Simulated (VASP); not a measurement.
# Ga4As3P (Pmm2) in VASP: single point with r2SCAN

Aim: the single point of Ga4As3P with r2SCAN.

All numbers are computed with VASP 6.6.1; they aren't measurements. Logs are shortened: lines on timing, memory, paths and dates and some standing lists are left out, and cuts for length are marked.

## Step 1: The cell of the first run

It takes space group Pmm2 (No. 25, orthorhombic). The conventional cell has a = 3.970 Å, b = 7.938 Å, c = 5.607 Å, α = 90.00°, β = 90.00°, γ = 90.00°. Within 3.1 Å of P (site symmetry mm2) lie 4 Ga at 2.37 to 2.39 Å. Ga (site symmetry mm2) has 2 P at 2.39 Å and 2 As at 2.45 Å within 3.2 Å. Ga (site symmetry m) has 1 P at 2.37 Å and 3 As at 2.44 to 2.46 Å within 3.1 Å. Ga (site symmetry mm2) has 4 As at 2.44 Å within 3.2 Å. Within 3.2 Å of As (site symmetry m) lie 4 Ga at 2.44 to 2.45 Å. As (site symmetry mm2) has 4 Ga at 2.44 to 2.46 Å within 3.2 Å.

## Step 2: Single point, r2SCAN

The input, POSCAR:

```
Ga4As3P
1.0
    3.9703273764      0.0000000000      0.0000000000
    0.0000000000      7.9380511619      0.0000000000
    0.0000000000      0.0000000000      5.6066590795
P Ga As
1 4 3
Direct
    0.0000000000      0.0000000000     -0.0000724647
    0.5000000000      0.0000000000      0.7623229516
    0.0000000000      0.7567433926      0.2457707999
    0.5000000000      0.5000000000      0.7460645278
    0.0000000000      0.2432566074      0.2457707999
    0.5000000000      0.7537233582      0.4999858221
    0.0000000000      0.5000000000      0.0001717412
    0.5000000000      0.2462766418      0.4999858221
```

The input, INCAR.step1:

```
PREC = Accurate
ENCUT = 520
ISMEAR = -1
SIGMA = 0.02
LREAL = False
LASPH = True
NELM = 100
NBANDS = 46
GGA = PE
ALGO = Normal
EDIFF = 1E-4
LWAVE = True
LCHARG = False
```

The input, INCAR.step2:

```
PREC = Accurate
ENCUT = 520
EDIFF = 1E-6
ISMEAR = -1
SIGMA = 0.02
LREAL = False
LASPH = True
NELM = 100
ALGO = Normal
ISIF = 2
LWAVE = False
LCHARG = False
METAGGA = R2SCAN
LMIXTAU = True
NBANDS = 46
ISTART = 1
```

The input, KPOINTS:

```
Automatic mesh
0
Gamma
  6 4 4
```

Potentials or basis: VASP PAW PBE potentials, release 64 (P, Ga_d, As).

Started as:

```bash
$ cat potpaw_PBE.64/P/POTCAR potpaw_PBE.64/Ga_d/POTCAR potpaw_PBE.64/As/POTCAR > POTCAR
$ cp INCAR.step1 INCAR
$ mpirun -np 1 vasp_std > vasp.out
$ cp INCAR.step2 INCAR
$ mpirun -np 1 vasp_std > vasp.out
```

OUTCAR:

```text
PREC = Accurate
   ENCUT = 520
   EDIFF = 1E-6
   ISMEAR = -1
   LREAL = False
   LASPH = True
   NELM = 100
   ISIF = 2
   METAGGA = R2SCAN
   ISTART = 1

 ion  position               nearest neighbor table
   1  0.000  0.000  1.000-   3 2.37   5 2.37   2 2.39   2 2.39
   2  0.500  0.000  0.762-   1 2.39   1 2.39   8 2.45   6 2.45
   3  0.000  0.757  0.246-   1 2.37   6 2.44   6 2.44   7 2.46
   4  0.500  0.500  0.746-   6 2.44   8 2.44   7 2.44   7 2.44
   5  0.000  0.243  0.246-   1 2.37   8 2.44   8 2.44   7 2.46
   6  0.500  0.754  0.500-   4 2.44   3 2.44   3 2.44   2 2.45
   7  0.000  0.500  0.000-   4 2.44   4 2.44   5 2.46   3 2.46
   8  0.500  0.246  0.500-   4 2.44   5 2.44   5 2.44   2 2.45

  LATTYP: Found a simple orthorhombic cell.
 ALAT       =     3.9703273764
 B/A-ratio  =     1.4121402464
 C/A-ratio  =     1.9993442377

  Lattice vectors:

 A1 = (  -3.9703273764,   0.0000000000,   0.0000000000)
 A2 = (   0.0000000000,   0.0000000000,   5.6066590795)
 A3 = (   0.0000000000,   7.9380511619,   0.0000000000)

Analysis of symmetry for initial positions (statically):
=====================================================================
 Subroutine PRICEL returns:
 Original cell was already a primitive cell.

 Routine SETGRP: Setting up the symmetry group for a
 simple orthorhombic supercell.

 Subroutine GETGRP returns: Found  4 space group operations
 (whereof  4 operations were pure point group operations)
 out of a pool of  8 trial point group operations.

The static configuration has the point symmetry C_2v.

Analysis of symmetry for dynamics (positions and initial velocities):
=====================================================================
 Subroutine PRICEL returns:
 Original cell was already a primitive cell.

 Routine SETGRP: Setting up the symmetry group for a
 simple orthorhombic supercell.

 Subroutine GETGRP returns: Found  4 space group operations
 (whereof  4 operations were pure point group operations)
 out of a pool of  8 trial point group operations.

The dynamic configuration has the point symmetry C_2v.

 Subroutine INISYM returns: Found  4 space group operations
 (whereof  4 operations are pure point group operations),
 and found     1 'primitive' translations

----------------------------------------------------------------------------------------

                                     Primitive cell

  volume of cell :     176.7032

  direct lattice vectors                    reciprocal lattice vectors
     3.970327376  0.000000000  0.000000000     0.251868399  0.000000000  0.000000000
     0.000000000  7.938051162  0.000000000     0.000000000  0.125975505  0.000000000
     0.000000000  0.000000000  5.606659079     0.000000000  0.000000000  0.178359338

  length of vectors
     3.970327376  7.938051162  5.606659079     0.251868399  0.125975505  0.178359338

  position of ions in fractional coordinates (direct lattice)
     0.000000000  0.000000000  0.999927535
     0.500000000  0.000000000  0.762322952
     0.000000000  0.756743393  0.245770800
     0.500000000  0.500000000  0.746064528
     0.000000000  0.243256607  0.245770800
     0.500000000  0.753723358  0.499985822
     0.000000000  0.500000000  0.000171741
     0.500000000  0.246276642  0.499985822

  ion indices of the primitive-cell ions
   primitive index   ion index
                 1           1
                 2           2
                 3           3
                 4           4
                 5           5
                 6           6
                 7           7
                 8           8

----------------------------------------------------------------------------------------

 KPOINTS: Automatic mesh

Automatic generation of k-mesh.
 Grid dimensions read from file:
 generate k-points for:    6    4    4

 Generating k-lattice:

  Cartesian coordinates                     Fractional coordinates (reciprocal lattice)
     0.041978067  0.000000000  0.000000000     0.166666667  0.000000000  0.000000000
     0.000000000  0.031493876  0.000000000     0.000000000  0.250000000  0.000000000
     0.000000000  0.000000000  0.044589834     0.000000000  0.000000000  0.250000000

  Length of vectors
     0.041978067  0.031493876  0.044589834

  Shift w.r.t. Gamma in fractional coordinates (k-lattice)
     0.000000000  0.000000000  0.000000000

 Subroutine IBZKPT returns following result:
 ===========================================

 Found     36 irreducible k-points:

 Following reciprocal coordinates:
            Coordinates               Weight
  0.000000  0.000000  0.000000      1.000000
  0.166667  0.000000  0.000000      2.000000
  0.333333  0.000000  0.000000      2.000000
  0.500000  0.000000  0.000000      1.000000
  0.000000  0.250000  0.000000      2.000000
  0.166667  0.250000  0.000000      4.000000
[... 16 lines left out ...]
  0.333333  0.500000  0.250000      4.000000
  0.500000  0.500000  0.250000      2.000000
 [... further k-points ...]
   k-points           NKPTS =     36   k-points in BZ     NKDIM =     36   number of bands    NBANDS=     46
   number of dos      NEDOS =    301   number of ions     NIONS =      8
   total plane-waves  NPLWV =  75600
   dimension x,y,z NGX =    30 NGY =   60 NGZ =   42
   dimension x,y,z NGXF=    60 NGYF=  120 NGZF=   84
   ions per type =               1   4   3
   NGX,Y,Z   is equivalent  to a cutoff of  12.56, 12.57, 12.45 a.u.
   NGXF,Y,Z  is equivalent  to a cutoff of  25.12, 25.13, 24.91 a.u.
 SYSTEM =  unknown system
   PREC   = accura    normal or accurate (medium, high low for compatibility)
   ISTART =      1    job   : 0-new  1-cont  2-samecut
   ICHARG =      0    charge: 1-file 2-atom 10-const
   ISPIN  =      1    spin polarized calculation?
   LNONCOLLINEAR =      F non collinear calculations
   LSORBIT =      F    spin-orbit coupling
   LASPH  =      T    aspherical Exc in radial PAW
   ENCUT  =  520.0 eV  38.22 Ry    6.18 a.u.   7.38 14.76 10.42*2*pi/ulx,y,z
   NELM   =    100;   NELMIN=  2; NELMDL=  0     # of ELM steps
   EDIFF  = 0.1E-05   stopping-criterion for ELM
   LREAL  =      F    real-space projection
   EDIFFG = 0.1E-04   stopping-criterion for IOM
   NSW    =      0    number of steps for IOM
   IBRION =     -1    ionic relax: 0-MD 1-quasi-New 2-CG
   NFREE  =      0    steps in history (QN), initial steepest desc. (CG)
   ISIF   =      2    stress and relaxation
   ISYM   =      2    0-nonsym 1-usesym 2-fastsym
   POTIM  = 0.5000    time-step for ionic-motion
   TEBEG  =    0.0;   TEEND  =   0.0 temperature during run
   PSTRESS=    0.0 pullay stress
   NELECT =      72.0000    total number of electrons
   NUPDOWN=      -1.0000    fix difference up-down
   EMIN   =  10.00;   EMAX   =-10.00  energy-range for DOS
   EFERMI =   0.00;   METHOD = LEGACY
   ISMEAR =    -1;   SIGMA  =   0.02  broadening in eV -4-tet -1-fermi 0-gaus
   EFERMI_NEDOS =   21; number of points for ismear=-14 and -15
   IALGO  =     38    algorithm
   IMIX   =      4    mixing-type and parameters
     AMIX     =   0.40;   BMIX     =  1.00
     AMIX_MAG =   1.60;   BMIX_MAG =  1.00
  volume/ion in A,a.u.               =      22.09       149.06
  Fermi-wavevector in a.u.,A,eV,Ry     =   1.213680  2.293523 20.041643  1.473019
  Thomas-Fermi vector in A             =   2.349124
   LORBIT       =      0    0 simple, 1 ext, 2 COOP (PROOUT), +10 PAW based schemes
   METAGGA = R2SCAN    functional components
   LHFCALC =     F    Hartree Fock is set to
   AEXX    =    0.0000 exact exchange contribution
   IVDW    =     0    specifies the selected vdW correction
   LEPSILON=     F    determine dielectric tensor
   LRPA    =     F    only Hartree local field effects (RPA)
 non-spin polarized calculation
  energy-cutoff  :      520.00
  volume of cell :      176.70
 maximum number of plane-waves:      4795
 NGX is ok and might be reduce to    30
   NGX = 15   NGY = 29   NGZ = 21

 number of electron      71.9999976 magnetization

 Free energy of the ion-electron system (eV)
  ---------------------------------------------------
  ext. energy  EPLUGINS =         0.00000000
  ---------------------------------------------------
  free energy    TOTEN  =      -102.58119544 eV

  energy without entropy =     -102.58119544  energy(sigma->0) =     -102.58119544

 E-fermi :   4.2591     XC(G=0): -10.3061

 val. band max:        3.8514508019   @ k =   0.0000   0.0000   0.0000
 cond. band min:       5.0941176387   @ k =   0.0000   0.0000   0.0000
 fundamental gap:      1.2426668369
 Fermi energy:         4.2591262927

 k-point     1 :       0.0000    0.0000    0.0000
  band No.  band energies     occupation
      1     -11.4827      2.00000
      2     -11.4475      2.00000
      3     -11.4308      2.00000
      4     -11.3718      2.00000
      5     -11.3605      2.00000
      6     -11.3563      2.00000
[... 38 lines left out ...]
     45       9.8673      0.00000
     46       9.8767      0.00000

 k-point     2 :       0.1667    0.0000    0.0000
  band No.  band energies     occupation
      1     -11.4781      2.00000
      2     -11.4566      2.00000
      3     -11.4392      2.00000
      4     -11.3800      2.00000
      5     -11.3553      2.00000
      6     -11.3525      2.00000
[... 38 lines left out ...]
     45       8.2855      0.00000
     46       8.8894      0.00000

 k-point     3 :       0.3333    0.0000    0.0000
  band No.  band energies     occupation
      1     -11.4771      2.00000
      2     -11.4745      2.00000
      3     -11.4468      2.00000
      4     -11.4057      2.00000
      5     -11.3476      2.00000
      6     -11.3443      2.00000
[... 1018 lines left out ...]
     45       9.7216      0.00000
     46       9.7272      0.00000

 k-point    24 :       0.5000    0.5000    0.2500
  band No.  band energies     occupation
      1     -11.4738      2.00000
      2     -11.4684      2.00000
      3     -11.4489      2.00000
      4     -11.4275      2.00000
      5     -11.3463      2.00000
      6     -11.3402      2.00000
[... 38 lines left out ...]
     45      10.3898      0.00000
     46      10.6043      0.00000

 [... further k-points ...]

------------------------ aborting loop because EDIFF is reached ----------------------------------------

  FORCE on cell =-STRESS in cart. coord.  units (eV):
  Direction    XX          YY          ZZ          XY          YZ          ZX
  --------------------------------------------------------------------------------------
  -------------------------------------------------------------------------------------
  Total        0.0224531      0.0257878      0.0883179      0.0000000      0.0000000      0.0000000
  in kB        0.2035834      0.2338191      0.8007833      0.0000000      0.0000000      0.0000000
  external PRESSURE =       0.4127286 kB  Pullay stress =       0.0000000 kB

 VOLUME and BASIS-vectors are now :
 -----------------------------------------------------------------------------
  energy-cutoff  :      520.00
  volume of cell :      176.70
      direct lattice vectors                 reciprocal lattice vectors
     3.970327376  0.000000000  0.000000000     0.251868399  0.000000000  0.000000000
     0.000000000  7.938051162  0.000000000     0.000000000  0.125975505  0.000000000
     0.000000000  0.000000000  5.606659079     0.000000000  0.000000000  0.178359338

 POSITION                                       TOTAL-FORCE (eV/Angst)
 -----------------------------------------------------------------------------------
      0.00000      0.00000      5.60625        -0.000000      0.000000     -0.000730
      1.98516      0.00000      4.27408        -0.000000      0.000000      0.004225
      0.00000      6.00707      1.37795        -0.000000      0.005824     -0.001863
      1.98516      3.96903      4.18293        -0.000000      0.000000      0.008807
      0.00000      1.93098      1.37795        -0.000000     -0.005824     -0.001863
      1.98516      5.98309      2.80325         0.000000      0.001255     -0.002922
      0.00000      3.96903      0.00096        -0.000000      0.000000     -0.002732
      1.98516      1.95496      2.80325         0.000000     -0.001255     -0.002922
 -----------------------------------------------------------------------------------
    total drift:                                0.000000      0.000000      0.023416

  FREE ENERGIE OF THE ION-ELECTRON SYSTEM (eV)
  ---------------------------------------------------
  free  energy   TOTEN  =      -102.5811954414 eV

  energy  without entropy=     -102.5811954414  energy(sigma->0) =     -102.58119544
```

It took 8.3 min on 1 thread of Intel Xeon 6975P-C (Granite Rapids), shared host; peak memory 0.44 GiB.

Results:

| Property | Result |
| --- | --- |
| Free energy | -102.5812 eV |
| Pressure | 0.0 GPa |
| Largest force | 0.009 eV/Å |
| Band gap on the k mesh | 1.24 eV |

Forces on the atoms (eV/Å):
```
P    0.000  0.000 -0.001
Ga   0.000  0.000  0.004
Ga   0.000  0.006 -0.002
Ga   0.000  0.000  0.009
Ga   0.000 -0.006 -0.002
As   0.000  0.001 -0.003
As   0.000  0.000 -0.003
As   0.000 -0.001 -0.003
```

Caveat: the PAW data sets were made with another functional, which shifts forces and pressure a little.
